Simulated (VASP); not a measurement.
Here is a VASP 6.6.1 calculation.

INCAR

```
  PREC = Accurate
  ENCUT = 520
  EDIFF = 1E-7
  ISMEAR = 0
  SIGMA = 0.1
  LREAL = False
  LASPH = True
  NELM = 100
  ALGO = Normal
  ISIF = 2
  LWAVE = False
  LCHARG = False
  GGA = PE
  NBANDS = 22
```

The input KPOINTS:

```
Automatic mesh
0
Gamma
  6 6 2
```

File POSCAR:

```
SbC2
1.0
    3.2316632100      0.0000000000      0.0000000000
   -1.6158316000      2.7987024400      0.0000000000
    0.0000000000      0.0000000000      8.2257886500
Sb C
2 4
Direct
    0.0000000000      0.0000000000      0.5000000000
    0.0000000000      0.0000000000      0.0000000000
    0.6666666700      0.3333333300      0.3797952800
    0.3333333300      0.6666666700      0.6202047200
    0.3333333300      0.6666666700      0.8797952800
    0.6666666700      0.3333333300      0.1202047200
```

Potentials or basis: VASP PAW PBE potentials, release 64 (Sb, C).

The run is started by

```bash
$ cat potpaw_PBE.64/Sb/POTCAR potpaw_PBE.64/C/POTCAR > POTCAR
$ mpirun -np 1 vasp_std > vasp.out
```

(1) What does it give for the band gap on the k mesh?

(2) What does it give for the pressure?

(3) Predict the largest force.

## Answers

(1) zero (bands 13 and 14 overlap by 1.60 eV).

(2) 27.8 GPa.

(3) 5.830 eV/Å.

Caveat: the k points lie up to 0.38 Å⁻¹ apart, too coarse for converged energies and pressures of a metal; spin-orbit coupling is left out, which moves the levels of the heavy elements; forces of over 1 eV/Å act on the atoms, so gaps and moduli don't describe the material at rest.

The PBE single point behind this (6 atoms in its input) took 10 s (wall time) on one MPI rank of Intel Xeon 6975P-C (Granite Rapids). The host was shared with other jobs.
